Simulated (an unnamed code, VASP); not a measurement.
# SnTeSe in VASP and in the unnamed code

The input POSCAR:

```
SnTeSe
1.0
    3.9915427638      0.0000000000      0.0000000000
   -1.9957713819      3.4567774338      0.0000000000
    0.0000000000      0.0000000000     30.3372957568
Sn Se Te
1 1 1
Direct
    0.0000000000      0.0000000000      0.2992540729
    0.3333333333      0.6666666667      0.3499058274
    0.6666666667      0.3333333333      0.2408337305
```

File INCAR.step1:

```
SYSTEM = SnTeSe
PREC = Accurate ; ENCUT = 520
EDIFF = 1E-5 ; ISMEAR = -1
SIGMA = 0.02 ; LREAL = .FALSE.
LASPH = .TRUE. ; NELM = 60
ALGO = Normal ; ISIF = 2
LWAVE = .TRUE. ; LCHARG = .FALSE.
LDIPOL = .TRUE. ; IDIPOL = 3
DIPOL = 0.5 0.5 0.297 ; NBANDS = 20
GGA = PE
```

File INCAR.step2:

```
SYSTEM = SnTeSe
PREC = Accurate ; ENCUT = 520
EDIFF = 1E-7 ; ISMEAR = -1
SIGMA = 0.02 ; LREAL = .FALSE.
LASPH = .TRUE. ; NELM = 60
ALGO = Normal ; ISIF = 2
LWAVE = .FALSE. ; LCHARG = .FALSE.
LDIPOL = .TRUE. ; IDIPOL = 3
DIPOL = 0.5 0.5 0.297 ; GGA = PE
LHFCALC = .TRUE. ; HFSCREEN = 0.2079
PRECFOCK = Normal ; NBANDS = 20
ISTART = 1
```

File KPOINTS:

```
regular mesh
0
G
  6 6 1
  0 0 0
```

Input for the unnamed code:

```yaml
crystal:
  lattice:
    - [3.9915427638, 0.0, 0.0]
    - [-1.9957713819, 3.4567774338, 0.0]
    - [0.0, 0.0, 30.3372957568]
  atoms:
    - { symbol: Sn, position: [0.0, 0.0, 0.2992540729] }
    - { symbol: Se, position: [0.3333333333, 0.6666666667, 0.3499058274] }
    - { symbol: Te, position: [0.6666666667, 0.3333333333, 0.2408337305] }
  periodic: [true, true, false]
kpoints:
  mp_grid: { grid: [6, 6, 1] }
  band_path:
    path:
      - [0.0, 0.0, 0.0]
      - [0.5, 0.0, 0.0]
      - [0.3333333333, 0.3333333333, 0.0]
      - [0.0, 0.5, 0.0]
    npoints: 1
hamiltonian:
  xc: hse06
scf:
  occupations: { method: fermi_dirac, width: 0.02 }
  n_extra_bands: 4
output:
  forces: true
  stress: true
  eigenvalues: true
```

Alike in both runs: task single point; functional HSE06; k mesh 6 × 6 × 1; occupations fermi-dirac, width 0.02 eV; no spin polarisation.

|  | VASP | unnamed code |
| --- | --- | --- |
| version | VASP 6.6.1 | unnamed code |
| potentials or method | VASP PAW PBE potentials, release 64 (Sn_d, Se, Te) | plane waves, PAW |
| plane-wave cutoff (eV) | 520 | 420 |
| valence electrons in the cell | 26 | 46 |

```tsv
	VASP	unnamed code	unnamed code less VASP
rms of the force components (eV/Å)	0.094	0.083	-0.0107
```

Atom by atom the forces differ by 0.012 eV/Å (rms over components). VASP's potentials hold 26 valence electrons a cell and the unnamed code's 46, so a difference there can come from the potentials and not from the codes. The unnamed code's warnings: stress exchange threshold loose, stress scf threshold loose.

Neither program's run includes spin-orbit coupling.

How long it took:

|  | VASP | unnamed code |
| --- | --- | --- |
| wall time | not given | 155 s |
| run on | 1 core | 4 threads |
| processor | Intel Xeon Platinum 8559C (Emerald Rapids) | Arm Neoverse V2 |
| launch command | `mpirun -np 1 vasp_std > vasp.out` | `dft run input.yaml --threads 4 --pin off --max-ram 5529MiB --backend cpu --events-out ev --progress --plain --runs-dir out` |

Each run was timed once on a host shared with other jobs, which can slow it. A run may also have computed things that aren't shown. The unnamed code was a development build. These times show the scale of the cost.
